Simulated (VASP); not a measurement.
# Ge in VASP: relaxation of the atoms with PBE

Aim: the relaxation of the atoms of Ge with PBE.

Everything below comes from runs of VASP 6.6.1. Logs are shortened: lines on timing, memory, paths and dates and some standing lists are left out, and cuts for length are marked.

## 1. The cell of the first run

The cell holds a slab with vacuum, 8 atoms: a = 4.000 Å, b = 4.000 Å, c = 26.901 Å, α = 90.00°, β = 90.00°, γ = 90.00°.

## 2. Relaxation of the atoms, PBE

INCAR

```
SYSTEM = Ge
PREC = Accurate
ENCUT = 520
EDIFF = 1E-6
ISMEAR = 0
SIGMA = 0.1
LREAL = .FALSE.
LASPH = .TRUE.
NELM = 60
ALGO = Normal
ISIF = 2
LWAVE = .FALSE.
LCHARG = .FALSE.
LDIPOL = .TRUE.
IDIPOL = 3
DIPOL = 0.5 0.5 0.500
GGA = PE
IBRION = 2
NSW = 60
EDIFFG = -0.04
KPAR = 4
```

KPOINTS

```
regular mesh
0
G
  7 7 1
  0 0 0
```

POSCAR

```
Ge
1.0
    4.0004849000      0.0000000000      0.0000000000
    0.0000000000      4.0004849000      0.0000000000
    0.0000000000      0.0000000000     26.9006949861
Ge
8
Selective dynamics
Direct
    0.0000000000      0.5000000000      0.3159769666  F F F
    0.0000000000      0.0000000000      0.3685549761  F F F
    0.5000000000      0.0000000000      0.4211329857  F F F
    0.5000000000      0.5000000000      0.4737109952  F F F
    0.0000000000      0.5000000000      0.5262890048  T T T
    0.0000000000      0.0000000000      0.5788670143  T T T
    0.5000000000      0.0000000000      0.6314450239  T T T
    0.5000000000      0.5000000000      0.6840230334  T T T
```

Potentials or basis: VASP PAW PBE potentials, release 64 (Ge_d).

The run is started by

```sh
> cat potpaw_PBE.64/Ge_d/POTCAR > POTCAR
> mpirun -np 4 vasp_std > vasp.out
```

OUTCAR:

```text
SYSTEM = Ge
   PREC = Accurate
   ENCUT = 520
   EDIFF = 1E-6
   ISMEAR = 0
   LREAL = .FALSE.
   LASPH = .TRUE.
   NELM = 60
   ISIF = 2
   GGA = PE
   IBRION = 2
   NSW = 60
   EDIFFG = -0.04

 ion  position               nearest neighbor table
   1  0.000  0.500  0.316-   2 2.45   2 2.45
   2  0.000  0.000  0.369-   1 2.45   1 2.45   3 2.45   3 2.45
   3  0.500  0.000  0.421-   4 2.45   4 2.45   2 2.45   2 2.45
   4  0.500  0.500  0.474-   3 2.45   3 2.45   5 2.45   5 2.45
   5  0.000  0.500  0.526-   6 2.45   6 2.45   4 2.45   4 2.45
   6  0.000  0.000  0.579-   5 2.45   5 2.45   7 2.45   7 2.45
   7  0.500  0.000  0.631-   8 2.45   8 2.45   6 2.45   6 2.45
   8  0.500  0.500  0.684-   7 2.45   7 2.45

  LATTYP: Found a simple tetragonal cell.
 ALAT       =     4.0004849000
 C/A-ratio  =     6.7243585862

  Lattice vectors:

 A1 = (   4.0004849000,   0.0000000000,   0.0000000000)
 A2 = (   0.0000000000,   4.0004849000,   0.0000000000)
 A3 = (   0.0000000000,   0.0000000000,  26.9006949861)

Analysis of symmetry for initial positions (statically):
=====================================================================
 Subroutine PRICEL returns:
 Original cell was already a primitive cell.

 Routine SETGRP: Setting up the symmetry group for a
 simple tetragonal supercell.

 Subroutine GETGRP returns: Found  8 space group operations
 (whereof  4 operations were pure point group operations)
 out of a pool of 16 trial point group operations.

The static configuration has the point symmetry C_2v.
 The point group associated with its full space group is D_2h.

Analysis of symmetry for dynamics (positions and initial velocities):
=====================================================================
 Subroutine PRICEL returns:
 Original cell was already a primitive cell.

 Routine SETGRP: Setting up the symmetry group for a
 simple tetragonal supercell.

 Subroutine GETGRP returns: Found  8 space group operations
 (whereof  4 operations were pure point group operations)
 out of a pool of 16 trial point group operations.

The dynamic configuration has the point symmetry C_2v.
 The point group associated with its full space group is D_2h.

Analysis of constrained symmetry for selective dynamics:
=====================================================================
 Subroutine PRICEL returns:
 Original cell was already a primitive cell.

 Routine SETGRP: Setting up the symmetry group for a
 simple tetragonal supercell.

 Subroutine GETGRP returns: Found  4 space group operations
 (whereof  4 operations were pure point group operations)
 out of a pool of 16 trial point group operations.

The constrained configuration has the point symmetry C_2v.

 Subroutine INISYM returns: Found  4 space group operations
 (whereof  4 operations are pure point group operations),
 and found     1 'primitive' translations

----------------------------------------------------------------------------------------

                                     Primitive cell

  volume of cell :     430.5155

  direct lattice vectors                    reciprocal lattice vectors
     4.000484900  0.000000000  0.000000000     0.249969697  0.000000000  0.000000000
     0.000000000  4.000484900  0.000000000     0.000000000  0.249969697  0.000000000
     0.000000000  0.000000000 26.900694986     0.000000000  0.000000000  0.037173761

  length of vectors
     4.000484900  4.000484900 26.900694986     0.249969697  0.249969697  0.037173761

  position of ions in fractional coordinates (direct lattice)
     0.000000000  0.500000000  0.315976967
     0.000000000  0.000000000  0.368554976
     0.500000000  0.000000000  0.421132986
     0.500000000  0.500000000  0.473710995
     0.000000000  0.500000000  0.526289005
     0.000000000  0.000000000  0.578867014
[... 44 lines left out ...]
  0.000000  0.142857  0.000000      2.000000
  0.285714  0.000000  0.000000      2.000000
  0.000000  0.285714  0.000000      2.000000
  0.428571  0.000000  0.000000      2.000000
[... 8 lines left out ...]
 -0.285714  0.428571  0.000000      4.000000
  0.428571  0.428571  0.000000      4.000000
   k-points           NKPTS =     16   k-points in BZ     NKDIM =     16   number of bands    NBANDS=     67
   number of dos      NEDOS =    301   number of ions     NIONS =      8
   total plane-waves  NPLWV = 180000
   dimension x,y,z NGX =    30 NGY =   30 NGZ =  200
   dimension x,y,z NGXF=    60 NGYF=   60 NGZF=  400
   ions per type =               8
   NGX,Y,Z   is equivalent  to a cutoff of  12.47, 12.47, 12.36 a.u.
   NGXF,Y,Z  is equivalent  to a cutoff of  24.93, 24.93, 24.72 a.u.
 SYSTEM =  Ge
   PREC   = accura    normal or accurate (medium, high low for compatibility)
   ISTART =      0    job   : 0-new  1-cont  2-samecut
   ICHARG =      2    charge: 1-file 2-atom 10-const
   ISPIN  =      1    spin polarized calculation?
   LNONCOLLINEAR =      F non collinear calculations
   LSORBIT =      F    spin-orbit coupling
   LASPH  =      T    aspherical Exc in radial PAW
   ENCUT  =  520.0 eV  38.22 Ry    6.18 a.u.   7.44  7.44 50.02*2*pi/ulx,y,z
   NELM   =     60;   NELMIN=  2; NELMDL= -5     # of ELM steps
   EDIFF  = 0.1E-05   stopping-criterion for ELM
   LREAL  =      F    real-space projection
   EDIFFG = -.4E-01   stopping-criterion for IOM
   NSW    =     60    number of steps for IOM
   IBRION =      2    ionic relax: 0-MD 1-quasi-New 2-CG
   NFREE  =      1    steps in history (QN), initial steepest desc. (CG)
   ISIF   =      2    stress and relaxation
   ISYM   =      2    0-nonsym 1-usesym 2-fastsym
   POTIM  = 0.5000    time-step for ionic-motion
   TEBEG  =    0.0;   TEEND  =   0.0 temperature during run
   PSTRESS=    0.0 pullay stress
   NELECT =     112.0000    total number of electrons
   NUPDOWN=      -1.0000    fix difference up-down
   EMIN   =  10.00;   EMAX   =-10.00  energy-range for DOS
   EFERMI =   0.00;   METHOD = LEGACY
   ISMEAR =     0;   SIGMA  =   0.10  broadening in eV -4-tet -1-fermi 0-gaus
   EFERMI_NEDOS =   21; number of points for ismear=-14 and -15
   IALGO  =     38    algorithm
   IMIX   =      4    mixing-type and parameters
     AMIX     =   0.40;   BMIX     =  1.00
     AMIX_MAG =   1.60;   BMIX_MAG =  1.00
  volume/ion in A,a.u.               =      53.81       363.16
  Fermi-wavevector in a.u.,A,eV,Ry     =   1.045084  1.974923 14.860294  1.092201
  Thomas-Fermi vector in A             =   2.179865
   LORBIT       =      0    0 simple, 1 ext, 2 COOP (PROOUT), +10 PAW based schemes
   GGA     = PE    functional components
   LHFCALC =     F    Hartree Fock is set to
   AEXX    =    0.0000 exact exchange contribution
   IVDW    =     0    specifies the selected vdW correction
   LEPSILON=     F    determine dielectric tensor
   LRPA    =     F    only Hartree local field effects (RPA)
 conjugate gradient relaxation of ions
 non-spin polarized calculation
 Gauss-broadening in eV      SIGMA  =   0.10
  energy-cutoff  :      520.00
  volume of cell :      430.52
 maximum number of plane-waves:     11709
 NGX is ok and might be reduce to    30

--------------------------------------- Ionic step        1  -------------------------------------------

 number of electron     111.9999996 magnetization

 Free energy of the ion-electron system (eV)
  ---------------------------------------------------
  ext. energy  EPLUGINS =         0.00000000
  ---------------------------------------------------
  free energy    TOTEN  =       -33.16133054 eV

  energy without entropy =      -33.13400822  energy(sigma->0) =      -33.14766938

------------------------ aborting loop because EDIFF is reached ----------------------------------------

  FORCE on cell =-STRESS in cart. coord.  units (eV):
  Direction    XX          YY          ZZ          XY          YZ          ZX
  --------------------------------------------------------------------------------------
  -------------------------------------------------------------------------------------
  Total        1.1293389      4.0447094      4.4742491      0.0000000      0.0000000      0.0000000
  in kB        4.2028715     15.0525172     16.6510633      0.0000000      0.0000000      0.0000000
  external PRESSURE =      11.9688173 kB  Pullay stress =       0.0000000 kB
[... 107 lines left out ...]
  FREE ENERGIE OF THE ION-ELECTRON SYSTEM (eV)
  ---------------------------------------------------
  free  energy   TOTEN  =       -33.1835528693 eV

  energy  without entropy=      -33.1573462508  energy(sigma->0) =      -33.17044956

 vacuum level on the upper side and lower side of the slab       (xc-potential included)         0.015        -0.031

[... ionic steps 4 to 8 ...]

--------------------------------------- Ionic step        9  -------------------------------------------

 number of electron     111.9999947 magnetization

------------------------ aborting loop because EDIFF is reached ----------------------------------------
[... 73 lines left out ...]
  FREE ENERGIE OF THE ION-ELECTRON SYSTEM (eV)
  ---------------------------------------------------
  free  energy   TOTEN  =       -33.2227334963 eV

  energy  without entropy=      -33.1984733715  energy(sigma->0) =      -33.21060343

 dipolmoment           0.000000      0.000000     -0.003622 electrons x Angstroem

--------------------------------------- Ionic step       11  -------------------------------------------

 number of electron     111.9999930 magnetization

 dipolmoment           0.000000      0.000000      0.004733 electrons x Angstroem

 Free energy of the ion-electron system (eV)
  ---------------------------------------------------
  ext. energy  EPLUGINS =         0.00000000
  ---------------------------------------------------
  free energy    TOTEN  =       -33.22399073 eV

  energy without entropy =      -33.19950207  energy(sigma->0) =      -33.21174640

 E-fermi :  -1.0601     XC(G=0):  -4.9112

 val. band max:       -1.0692942603   @ k =   0.4286   0.1429   0.0000
 cond. band min:      -1.0289319905   @ k =   0.0000   0.1429   0.0000
 fundamental gap:      0.0403622698
 Fermi energy:        -1.0600679320

 k-point     1 :       0.0000    0.0000    0.0000
  band No.  band energies     occupation
      1     -25.5359      2.00000
      2     -25.4813      2.00000
      3     -25.4714      2.00000
      4     -25.4655      2.00000
      5     -25.4557      2.00000
      6     -25.4425      2.00000
[... 1109 lines left out ...]
     66       3.7389      0.00000
     67       4.8684      0.00000

------------------------ aborting loop because EDIFF is reached ----------------------------------------

 vacuum level on the upper side and lower side of the slab       (xc-potential included)        -0.105        -0.156

  FORCE on cell =-STRESS in cart. coord.  units (eV):
  Direction    XX          YY          ZZ          XY          YZ          ZX
  --------------------------------------------------------------------------------------
  -------------------------------------------------------------------------------------
  Total        0.1306474      1.8125057      1.8375683      0.0000000      0.0000000      0.0000000
  in kB        0.4862086      6.7452989      6.8385702      0.0000000      0.0000000      0.0000000
  external PRESSURE =       4.6900259 kB  Pullay stress =       0.0000000 kB
[... 23 lines left out ...]
  FREE ENERGIE OF THE ION-ELECTRON SYSTEM (eV)
  ---------------------------------------------------
  free  energy   TOTEN  =       -33.2239907318 eV

  energy  without entropy=      -33.1995020675  energy(sigma->0) =      -33.21174640

 reached required accuracy - stopping structural energy minimisation

 vacuum level on the upper side and lower side of the slab         3.934         3.879
```

Wall time 15 min (4 MPI ranks of Intel Xeon 6975P-C (Granite Rapids), shared host); peak memory 0.63 GiB.

What came out:

- Free energy: -33.2240 eV
- Energy gained by relaxing: 7.8 meV/atom
- Ionic steps: 11
- Band gap on the k mesh: zero (bands 56 and 57 overlap by 0.80 eV)

The path:
```csv
step,energy change (eV),largest force on free atoms (eV/Å),pressure (GPa)
1,0.0000,0.5356,1.20
2,-0.0119,0.3744,1.13
3,-0.0222,0.3075,0.99
4,-0.0225,0.3418,0.99
5,-0.0304,0.2222,0.94
6,-0.0375,0.2121,0.84
7,-0.0381,0.2513,0.82
8,-0.0451,0.2120,0.76
9,-0.0570,0.1290,0.64
10,-0.0614,0.1098,0.39
11,-0.0627,0.0375,0.47
```

Final structure:
```cif
data_structure
_symmetry_space_group_name_H-M 'P 1'
_symmetry_Int_Tables_number 1
_cell_length_a 4.0005
_cell_length_b 4.0005
_cell_length_c 26.9007
_cell_angle_alpha 90.000
_cell_angle_beta 90.000
_cell_angle_gamma 90.000
_cell_volume 430.52
loop_
_atom_site_label
_atom_site_type_symbol
_atom_site_fract_x
_atom_site_fract_y
_atom_site_fract_z
_atom_site_occupancy
Ge1 Ge 0.00000 0.50000 0.31598 1
Ge2 Ge 0.00000 0.00000 0.36856 1
Ge3 Ge 0.50000 0.00000 0.42113 1
Ge4 Ge 0.50000 0.50000 0.47371 1
Ge5 Ge 0.00000 0.50000 0.52804 1
Ge6 Ge 0.00000 0.00000 0.58352 1
Ge7 Ge 0.50000 0.00000 0.63755 1
Ge8 Ge 0.50000 0.50000 0.69487 1
```

Levels at points of the mesh, in eV from the Fermi level:
```
           k point  band 53  band 54  band 55  band 56  band 57  band 58  band 59  band 60
(0.00, 0.00, 0.00)    -0.55    -0.39     0.28     0.54     1.43     1.49     1.84     1.98
```

The gap in the log of VASP goes by the Fermi energy; the results here count the filled bands.